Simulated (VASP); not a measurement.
Wanted: the native input for a VASP 6.6.1 run.

```yaml
Task: single point
Functional: PBE
Potentials_or_basis: VASP PAW PBE potentials, release 64 (Si, As)
Cutoff: 500 eV
k_mesh: 2 × 2 × 4
Occupations: gaussian, width 0.2 eV
Spin: no spin polarisation
Dipole_correction: no
Further_INCAR_settings: ALGO = Normal; EDIFF = 1e-06; NBANDS = 34
```

The structure of Si2As3 lies in POSCAR:

```
Si2As3
1.0
    7.3362011936      0.0000000000      0.0000000000
    0.0000000000      7.3362011936      0.0000000000
    0.0000000000      0.0000000000      3.3214228328
Si As
4 6
Direct
    0.8473395336      0.3473395336      0.0000000000
    0.6526604664      0.8473395336      0.0000000000
    0.1526604664      0.6526604664      0.0000000000
    0.3473395336      0.1526604664      0.0000000000
    0.6443014668      0.1443014668      0.5000000000
    0.8556985332      0.6443014668      0.5000000000
    0.3556985332      0.8556985332      0.5000000000
    0.1443014668      0.3556985332      0.5000000000
    0.5000000000      0.5000000000      0.0000000000
    0.0000000000      0.0000000000      0.0000000000
```

The cell was generated, and may not be a known phase.

The input as run:

INCAR

```
SYSTEM = Si2As3
PREC = Accurate
ENCUT = 500
EDIFF = 1E-6
ISMEAR = 0
SIGMA = 0.2
LREAL = .FALSE.
LASPH = .TRUE.
NELM = 120
ALGO = Normal
ISIF = 2
LWAVE = .FALSE.
LCHARG = .TRUE.
GGA = PE
LELF = .TRUE.
LVHAR = .TRUE.
NBANDS = 34
GGA_COMPAT = .FALSE.
```

KPOINTS

```
Automatic mesh
0
G
  2 2 4
  0 0 0
```

Potentials or basis: VASP PAW PBE potentials, release 64 (Si, As).

Launch:

```console
$ cat potpaw_PBE.64/Si/POTCAR potpaw_PBE.64/As/POTCAR > POTCAR
$ mpirun -np 1 vasp_std > vasp.out
```

It gave:

```json
{"Pressure": "0.0 GPa", "Largest force": "0.041 eV/Å", "Band gap on the k mesh": "zero (bands 23 and 24 overlap by 3.53 eV)"}
```

Caveat: the k points lie up to 0.47 Å⁻¹ apart, too coarse for converged energies and pressures of a metal.

It took 35 s on 1 thread of Intel Xeon 8481C, on a shared host, peak memory 0.26 GiB.
